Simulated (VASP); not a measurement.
Set up this calculation in VASP 6.6.1, as the native input.

| Property | Result |
| --- | --- |
| Task | single point |
| Functional | PBE |
| Potentials or basis | VASP PAW PBE potentials, release 64 (Ti_sv, Al, N) |
| Cutoff | 520 eV |
| k mesh | 6 × 6 × 2 |
| Occupations | gaussian, width 0.1 eV |
| Spin | collinear spin |
| Starting moments | [1.0, 1.0, 1.0, 0.0, 0.0, 0.0, 0.0, 0.0] μB |
| Dipole correction | no |
| Further INCAR settings | ALGO = Normal; EDIFF = 1e-06; NBANDS = 44 |

The structure of Ti3AlN4 lies in POSCAR:

```
Ti3AlN4
1.0
    2.9736551000      0.0000000000      0.0000000000
    0.0000000000      2.9736551000      0.0000000000
    0.0000000000      0.0000000000      8.4631224000
Ti Al N
3 1 4
Direct
    0.0000000000      0.0000000000      0.0000000000
    0.5000000000      0.5000000000      0.2427080000
    0.5000000000      0.5000000000      0.7572920000
    0.0000000000      0.0000000000      0.5000000000
    0.0000000000      0.0000000000      0.2596180000
    0.5000000000      0.5000000000      0.5000000000
    0.0000000000      0.0000000000      0.7403820000
    0.5000000000      0.5000000000      0.0000000000
```

These files were run (other wordings do the same):

INCAR

```
SYSTEM = Ti3AlN4
ALGO = Normal ; EDIFF = 1E-6
ENCUT = 520 ; GGA = PE
ISIF = 2 ; ISMEAR = 0
ISPIN = 2 ; LASPH = .True.
LCHARG = .False. ; LMAXMIX = 4
LORBIT = 11 ; LREAL = .False.
LWAVE = .False. ; MAGMOM = 1 1 1 0 0 0 0 0
NBANDS = 44 ; NELM = 150
PREC = Accurate ; SIGMA = 0.1
```

KPOINTS

```
k-points
0
Gamma
  6 6 2
  0 0 0
```

Potentials or basis: VASP PAW PBE potentials, release 64 (Ti_sv, Al, N).

Run with:

```bash
$ cat potpaw_PBE.64/Ti_sv/POTCAR potpaw_PBE.64/Al/POTCAR potpaw_PBE.64/N/POTCAR > POTCAR
$ mpirun -np 1 vasp_std > vasp.out
```

It gave:

```json
{
  "Pressure": "0.4 GPa",
  "Largest force": "0.053 eV/Å",
  "Net moment": "0.00 μB per cell",
  "Valence electrons inside the program's atomic spheres": "Ti 10.43, 10.39 (each value once); Al 0.66; N 3.77, 3.76, 3.78 (each value once)"
}
```

Caveat: the k points lie up to 0.37 Å⁻¹ apart.

Wall time 2.1 min on 1 thread of Oxide Virtual Turin-like Processor, with other jobs on the host, peak memory 0.23 GiB.
